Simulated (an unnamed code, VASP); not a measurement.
## One calculation of SnO2, two programs

The input INCAR:

```
SYSTEM = SnO2
PREC     = Accurate       ! precision mode
ENCUT    = 600            ! plane-wave cutoff, eV
EDIFF    = 1E-6           ! SCF threshold, eV
ISMEAR   = 0              ! smearing method
SIGMA    = 0.01           ! smearing width, eV
LREAL    = .False.        ! projectors in reciprocal space
LASPH    = .True.         ! aspherical terms in the spheres
NELM     = 120            ! most SCF steps
ALGO     = Normal         ! electronic algorithm
ISIF     = 2              ! what is computed and relaxed
LWAVE    = .False.        ! write WAVECAR
LCHARG   = .False.        ! write CHGCAR
GGA      = PE             ! functional
NBANDS   = 35             ! bands
GGA_COMPAT= .False.
```

The input KPOINTS:

```
Automatic mesh
0
Gamma
  6 6 9
  0 0 0
```

Contents of POSCAR:

```
SnO2
1.0
    4.8274600288      0.0000000000      0.0000000000
    0.0000000000      4.8274600288      0.0000000000
    0.0000000000      0.0000000000      3.2379533430
Sn O
2 4
Direct
    0.5000000001      0.5000000001      0.5000000000
    0.0000000000      0.0000000000      0.0000000000
    0.1934029000      0.8065971002      0.5000000000
    0.8065971002      0.1934029000      0.5000000000
    0.3065971001      0.3065971001      0.0000000000
    0.6934029002      0.6934029002      0.0000000000
```

Input for the unnamed code:

```yaml
crystal:
  lattice:
    - [4.8274600288, 0.0, 0.0]
    - [0.0, 4.8274600288, 0.0]
    - [0.0, 0.0, 3.237953343]
  atoms:
    - { symbol: Sn, position: [0.5000000001, 0.5000000001, 0.5] }
    - { symbol: Sn, position: [0.0, 0.0, 0.0] }
    - { symbol: O, position: [0.1934029, 0.8065971002, 0.5] }
    - { symbol: O, position: [0.8065971002, 0.1934029, 0.5] }
    - { symbol: O, position: [0.3065971001, 0.3065971001, 0.0] }
    - { symbol: O, position: [0.6934029002, 0.6934029002, 0.0] }
basis:
  ecutwfc: 420.0
  ecutrho_ratio: 4
  xc_grid: 2
  precision: f64
hamiltonian:
  pseudopotentials: { kind: paw, paw: { folder: soft_1 } }
scf:
  max_iter: 100
  self_checks: high
  occupations: { method: fixed }
kpoints:
  mp_grid: { grid: [6, 6, 9] }
  band_path: { path: [VBM, CBM], npoints: 1 }
checkpoint:
  write: "../edges.relax.run"
  compress: false
  write_wavefunctions: true
  write_every: 100000
```

Alike in both runs: task single point; functional PBE; k mesh 6 × 6 × 9; no spin polarisation.

|  | VASP | unnamed code |
| --- | --- | --- |
| version | VASP 6.6.1 | unnamed code |
| potentials or method | VASP PAW PBE potentials, release 64 (Sn_d, O) | plane-wave PAW DFT |
| plane-wave cutoff (eV) | 600 | 420 |
| occupations | gaussian, width 0.01 eV | fixed |
| valence electrons in the cell | 52 | 52 |

|  | VASP | unnamed code | unnamed code less VASP |
| --- | --- | --- | --- |
| gap on the k mesh at the Fermi level (eV) | 0.67 | 0.68 | +0.013 |

Time and hardware:

|  | unnamed code | VASP |
| --- | --- | --- |
| wall time | 4.9 s | not given |
| run on | 8 threads | 1 core |
| processor | Intel Xeon at 2.5 GHz (Skylake/Cascade Lake) | virtual AMD Turin |
| launch command | `dft run input.yaml --threads 8 --pin off --max-ram 19783MiB --backend cpu --events-out ev --progress --plain --runs-dir out` | `mpirun -np 1 vasp_std > vasp.out` |

Each run was timed once on a shared host, so it is rough. A time includes anything else that the run computed. The unnamed code was a development build. These times show the scale of the cost.
